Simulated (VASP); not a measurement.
Crystal: BeTe.

```
Be Te
1.0
     0.00000    2.77000    2.77000
     2.77000    0.00000    2.77000
     2.77000    2.77000    0.00000
Be Te
1 1
Direct
  0.00000 0.00000 0.00000
  0.25000 0.25000 0.25000
```

| Item | Value |
| --- | --- |
| Program | VASP 6.6.1 |
| Task | relaxation of volume and atoms at fixed shape |
| Functional | PBE |
| Potentials or basis | VASP PAW PBE potentials, release 64 (Be, Te) |
| Cutoff | 600 eV |
| k mesh | 4 × 4 × 4 |
| Occupations | gaussian, width 0.02 eV |
| Spin | no spin polarisation |

At the start: pressure 5.0 GPa; volume 21.25 Å³/atom.

**Question.** How do energy, volume and symmetry change on relaxing?

**Answer.** Over 3 steps the energy falls by 24.5 meV/atom and the volume is 22.93 Å³/atom (+7.9 %); space group F-43m (No. 216, to 0.1 Å) before and after.

The path:
| step | energy change (eV) | largest force (eV/Å) | pressure (GPa) | volume (Å³) |
| --- | --- | --- | --- | --- |
| 1 | 0.0000 | 0.0000 | 4.97 | 42.51 |
| 2 | -0.0465 | 0.0000 | -0.95 | 46.69 |
| 3 | -0.0489 | 0.0000 | 0.01 | 45.86 |

Final structure:
```cif
data_structure
_symmetry_space_group_name_H-M 'P 1'
_symmetry_Int_Tables_number 1
_cell_length_a 4.0178
_cell_length_b 4.0178
_cell_length_c 4.0178
_cell_angle_alpha 60.000
_cell_angle_beta 60.000
_cell_angle_gamma 60.000
_cell_volume 45.86
loop_
_atom_site_label
_atom_site_type_symbol
_atom_site_fract_x
_atom_site_fract_y
_atom_site_fract_z
_atom_site_occupancy
Be1 Be 0.00000 0.00000 0.00000 1
Te1 Te 0.25000 0.25000 0.25000 1
```

Caveat: the k points lie up to 0.48 Å⁻¹ apart in the final cell.

Run time: the PBE cell relaxation behind this (2 atoms in its input) took 12 s of wall time on one MPI rank of AMD EPYC 7R13 (Zen 3). Command: `mpirun -np 1 vasp_std > vasp.out`. The host was shared, so the time is rough.
